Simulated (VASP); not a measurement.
# W (a cell with a defect) in VASP: notebook, part 2 of 2

VASP 6.6.1. Earlier steps stand in the parts before.

## Step 3: Single point, PBE

Contents of INCAR:

```
PREC = Accurate
ENCUT = 400
EDIFF = 1E-6
ISMEAR = 0
SIGMA = 0.15
LREAL = False
LASPH = True
NELM = 120
ALGO = Normal
ISIF = 2
LWAVE = False
LCHARG = False
GGA = PE
NBANDS = 118
GGA_COMPAT = False
```

Contents of KPOINTS:

```
Automatic mesh
0
Gamma
  3 3 3
```

Contents of POSCAR:

```
W
1.0
    6.3200000000      0.0000000000      0.0000000000
    0.0000000000      6.3200000000      0.0000000000
    0.0000000000      0.0000000000      6.3200000000
W
15
Direct
   -0.2500000000      0.2500000000     -0.2500000000
    0.5000000000      0.0000000000      0.0000000000
    0.0000000000      0.5000000000      0.0000000000
    0.0000000000      0.0000000000      0.5000000000
    0.2500000000      0.2500000000      0.2500000000
    0.5000000000      0.5000000000      0.0000000000
    0.5000000000      0.0000000000      0.5000000000
    0.7500000000      0.2500000000      0.2500000000
    0.0000000000      0.5000000000      0.5000000000
    0.2500000000      0.7500000000      0.2500000000
    0.2500000000      0.2500000000      0.7500000000
    0.5000000000      0.5000000000      0.5000000000
    0.7500000000      0.7500000000      0.2500000000
    0.2500000000      0.7500000000      0.7500000000
    0.7500000000      0.7500000000      0.7500000000
```

Potentials or basis: VASP PAW PBE potentials, release 64 (W_sv).

Command:

```bash
> cat potpaw_PBE.64/W_sv/POTCAR > POTCAR
> mpirun -np 1 vasp_std > vasp.out
```

OUTCAR:

```text
PREC = Accurate
   ENCUT = 400
   EDIFF = 1E-6
   ISMEAR = 0
   LREAL = False
   LASPH = True
   NELM = 120
   ISIF = 2
   GGA = PE

 ion  position               nearest neighbor table
   1  0.750  0.250  0.750-   2 2.74   3 2.74   4 2.74   6 2.74   7 2.74   9 2.74  12 2.74  11 3.16
                             8 3.16  15 3.16   8 3.16  15 3.16  11 3.16
   2  0.500  0.000  0.000-   1 2.74   5 2.74   8 2.74  10 2.74  11 2.74  13 2.74  14 2.74  15 2.74
                             6 3.16   7 3.16   7 3.16   6 3.16
   3  0.000  0.500  0.000-   1 2.74   5 2.74   8 2.74  10 2.74  11 2.74  13 2.74  14 2.74  15 2.74
                             9 3.16   6 3.16   9 3.16   6 3.16
   4  0.000  0.000  0.500-   1 2.74   5 2.74   8 2.74  10 2.74  11 2.74  13 2.74  14 2.74  15 2.74
                             9 3.16   7 3.16   9 3.16   7 3.16
   5  0.250  0.250  0.250-   2 2.74   3 2.74   4 2.74   6 2.74   7 2.74   9 2.74  12 2.74  10 3.16
                            11 3.16   8 3.16  11 3.16  10 3.16   8 3.16
   6  0.500  0.500  0.000-   1 2.74   5 2.74   8 2.74  10 2.74  11 2.74  13 2.74  14 2.74  15 2.74
                             2 3.16   3 3.16  12 3.16  12 3.16   2 3.16   3 3.16
   7  0.500  0.000  0.500-   1 2.74   5 2.74   8 2.74  10 2.74  11 2.74  13 2.74  14 2.74  15 2.74
                             2 3.16   4 3.16  12 3.16   2 3.16  12 3.16   4 3.16
   8  0.750  0.250  0.250-   2 2.74   3 2.74   4 2.74   6 2.74   7 2.74   9 2.74  12 2.74   1 3.16
                             5 3.16  13 3.16   1 3.16  13 3.16   5 3.16
   9  0.000  0.500  0.500-   1 2.74   5 2.74   8 2.74  10 2.74  11 2.74  13 2.74  14 2.74  15 2.74
                             3 3.16   4 3.16  12 3.16   3 3.16   4 3.16  12 3.16
  10  0.250  0.750  0.250-   2 2.74   3 2.74   4 2.74   6 2.74   7 2.74   9 2.74  12 2.74   5 3.16
                            13 3.16  14 3.16  14 3.16   5 3.16  13 3.16
  11  0.250  0.250  0.750-   2 2.74   3 2.74   4 2.74   6 2.74   7 2.74   9 2.74  12 2.74   1 3.16
                             5 3.16  14 3.16   5 3.16  14 3.16   1 3.16
  12  0.500  0.500  0.500-   1 2.74   5 2.74   8 2.74  10 2.74  11 2.74  13 2.74  14 2.74  15 2.74
                             9 3.16   7 3.16   6 3.16   6 3.16   7 3.16   9 3.16
  13  0.750  0.750  0.250-   2 2.74   3 2.74   4 2.74   6 2.74   7 2.74   9 2.74  12 2.74  10 3.16
                             8 3.16  15 3.16  15 3.16   8 3.16  10 3.16
  14  0.250  0.750  0.750-   2 2.74   3 2.74   4 2.74   6 2.74   7 2.74   9 2.74  12 2.74  11 3.16
                            10 3.16  15 3.16  10 3.16  11 3.16  15 3.16
  15  0.750  0.750  0.750-   2 2.74   3 2.74   4 2.74   6 2.74   7 2.74   9 2.74  12 2.74   1 3.16
                            13 3.16  14 3.16  13 3.16   1 3.16  14 3.16

  LATTYP: Found a simple cubic cell.
 ALAT       =     6.3200000000

  Lattice vectors:

 A1 = (   6.3200000000,   0.0000000000,   0.0000000000)
 A2 = (   0.0000000000,   6.3200000000,   0.0000000000)
 A3 = (   0.0000000000,   0.0000000000,   6.3200000000)

Analysis of symmetry for initial positions (statically):
=====================================================================
 Subroutine PRICEL returns:
 Original cell was already a primitive cell.

 Routine SETGRP: Setting up the symmetry group for a
 simple cubic supercell.

 Subroutine GETGRP returns: Found 48 space group operations
 (whereof 48 operations were pure point group operations)
 out of a pool of 48 trial point group operations.

The static configuration has the point symmetry O_h .

Analysis of symmetry for dynamics (positions and initial velocities):
=====================================================================
 Subroutine PRICEL returns:
 Original cell was already a primitive cell.

 Routine SETGRP: Setting up the symmetry group for a
 simple cubic supercell.
[... 108 lines left out ...]
   ENCUT  =  400.0 eV  29.40 Ry    5.42 a.u.  10.31 10.31 10.31*2*pi/ulx,y,z
   NELM   =    120;   NELMIN=  2; NELMDL= -5     # of ELM steps
   EDIFF  = 0.1E-05   stopping-criterion for ELM
   LREAL  =      F    real-space projection
   EDIFFG = 0.1E-04   stopping-criterion for IOM
   NSW    =      0    number of steps for IOM
   IBRION =     -1    ionic relax: 0-MD 1-quasi-New 2-CG
   NFREE  =      0    steps in history (QN), initial steepest desc. (CG)
   ISIF   =      2    stress and relaxation
   ISYM   =      2    0-nonsym 1-usesym 2-fastsym
   POTIM  = 0.5000    time-step for ionic-motion
   TEBEG  =    0.0;   TEEND  =   0.0 temperature during run
   PSTRESS=    0.0 pullay stress
   NELECT =     210.0000    total number of electrons
   NUPDOWN=      -1.0000    fix difference up-down
   EMIN   =  10.00;   EMAX   =-10.00  energy-range for DOS
   EFERMI =   0.00;   METHOD = LEGACY
   ISMEAR =     0;   SIGMA  =   0.15  broadening in eV -4-tet -1-fermi 0-gaus
   EFERMI_NEDOS =   21; number of points for ismear=-14 and -15
   IALGO  =     38    algorithm
   IMIX   =      4    mixing-type and parameters
     AMIX     =   0.40;   BMIX     =  1.00
     AMIX_MAG =   1.60;   BMIX_MAG =  1.00
  volume/ion in A,a.u.               =      16.83       113.57
  Fermi-wavevector in a.u.,A,eV,Ry     =   1.539681  2.909576 32.254225  2.370619
  Thomas-Fermi vector in A             =   2.645875
   LORBIT       =      0    0 simple, 1 ext, 2 COOP (PROOUT), +10 PAW based schemes
   GGA     = PE    functional components
   LHFCALC =     F    Hartree Fock is set to
   AEXX    =    0.0000 exact exchange contribution
   IVDW    =     0    specifies the selected vdW correction
   LEPSILON=     F    determine dielectric tensor
   LRPA    =     F    only Hartree local field effects (RPA)
 non-spin polarized calculation
 Gauss-broadening in eV      SIGMA  =   0.15
  energy-cutoff  :      400.00
  volume of cell :      252.44
 maximum number of plane-waves:      4625
 NGX is ok and might be reduce to    42

 number of electron     209.9999946 magnetization

 Free energy of the ion-electron system (eV)
  ---------------------------------------------------
  ext. energy  EPLUGINS =         0.00000000
  ---------------------------------------------------
  free energy    TOTEN  =      -190.82312287 eV

  energy without entropy =     -190.66763883  energy(sigma->0) =     -190.74538085

 E-fermi :  10.2172     XC(G=0): -13.2136

 val. band max:       10.1940805569   @ k =   0.3333   0.0000   0.0000
 cond. band min:      10.3514429183   @ k =   0.3333   0.3333   0.3333
 fundamental gap:      0.1573623614
 Fermi energy:        10.2172402227

 k-point     1 :       0.0000    0.0000    0.0000
  band No.  band energies     occupation
      1     -63.6489      2.00000
      2     -63.5694      2.00000
      3     -63.5694      2.00000
      4     -63.5694      2.00000
      5     -63.5603      2.00000
      6     -63.5603      2.00000
[... 469 lines left out ...]
    116      12.5782      0.00000
    117      12.5827      0.00000
 [bands above 117 left out]

------------------------ aborting loop because EDIFF is reached ----------------------------------------

  FORCE on cell =-STRESS in cart. coord.  units (eV):
  Direction    XX          YY          ZZ          XY          YZ          ZX
  --------------------------------------------------------------------------------------
  -------------------------------------------------------------------------------------
  Total        1.0489482      1.0489482      1.0489482      0.0000000      0.0000000     -0.0000000
  in kB        6.6575340      6.6575340      6.6575340      0.0000000      0.0000000     -0.0000000
  external PRESSURE =       6.6575340 kB  Pullay stress =       0.0000000 kB

 VOLUME and BASIS-vectors are now :
 -----------------------------------------------------------------------------
  energy-cutoff  :      400.00
  volume of cell :      252.44
      direct lattice vectors                 reciprocal lattice vectors
     6.320000000  0.000000000  0.000000000     0.158227848  0.000000000  0.000000000
     0.000000000  6.320000000  0.000000000     0.000000000  0.158227848  0.000000000
     0.000000000  0.000000000  6.320000000     0.000000000  0.000000000  0.158227848

 POSITION                                       TOTAL-FORCE (eV/Angst)
 -----------------------------------------------------------------------------------
      4.74000      1.58000      4.74000         0.329967     -0.329967      0.329967
      3.16000      0.00000      0.00000         0.000000     -0.000000     -0.000000
      0.00000      3.16000      0.00000         0.000000     -0.000000     -0.000000
      0.00000      0.00000      3.16000         0.000000     -0.000000     -0.000000
      1.58000      1.58000      1.58000        -0.329967     -0.329967     -0.329967
      3.16000      3.16000      0.00000         0.000000     -0.000000     -0.000000
      3.16000      0.00000      3.16000         0.000000     -0.000000     -0.000000
      4.74000      1.58000      1.58000         0.329967     -0.329967     -0.329967
      0.00000      3.16000      3.16000         0.000000     -0.000000     -0.000000
      1.58000      4.74000      1.58000        -0.329967      0.329967     -0.329967
      1.58000      1.58000      4.74000        -0.329967     -0.329967      0.329967
      3.16000      3.16000      3.16000         0.000000     -0.000000     -0.000000
      4.74000      4.74000      1.58000         0.329967      0.329967     -0.329967
      1.58000      4.74000      4.74000        -0.329967      0.329967      0.329967
      4.74000      4.74000      4.74000         0.329967      0.329967      0.329967
 -----------------------------------------------------------------------------------
    total drift:                               -0.000000      0.000000     -0.000000

  FREE ENERGIE OF THE ION-ELECTRON SYSTEM (eV)
  ---------------------------------------------------
  free  energy   TOTEN  =      -190.8231228665 eV

  energy  without entropy=     -190.6676388336  energy(sigma->0) =     -190.74538085
```

Wall time 2.4 min (1 thread of Intel Xeon (Emerald Rapids), shared host); peak memory 0.28 GiB.

What came out:

| Quantity | Value |
| --- | --- |
| Free energy | -190.8231 eV |
| Pressure | 0.7 GPa |
| Largest force | 0.572 eV/Å |
| Band gap on the k mesh | zero (bands 105 and 106 overlap by 0.02 eV) |

Forces on the atoms (eV/Å):
```
W    0.330 -0.330  0.330
W    0.000  0.000  0.000
W    0.000  0.000  0.000
W    0.000  0.000  0.000
W   -0.330 -0.330 -0.330
W    0.000  0.000  0.000
W    0.000  0.000  0.000
W    0.330 -0.330 -0.330
W    0.000  0.000  0.000
W   -0.330  0.330 -0.330
W   -0.330 -0.330  0.330
W    0.000  0.000  0.000
W    0.330  0.330 -0.330
W   -0.330  0.330  0.330
W    0.330  0.330  0.330
```

Levels at points of the mesh, in eV from the Fermi level:
| k point | band 101 | band 102 | band 103 | band 104 | band 105 | band 106 | band 107 | band 108 | band 109 | band 110 |
| --- | --- | --- | --- | --- | --- | --- | --- | --- | --- | --- |
| (0.00, 0.00, 0.00) | -0.13 | -0.13 | -0.03 | -0.03 | -0.03 | 1.06 | 1.06 | 1.06 | 1.13 | 1.13 |

Caveat: spin-orbit coupling is left out, which moves the levels of the heavy elements.

The gap in the log of VASP goes by the Fermi energy; the results here count the filled bands.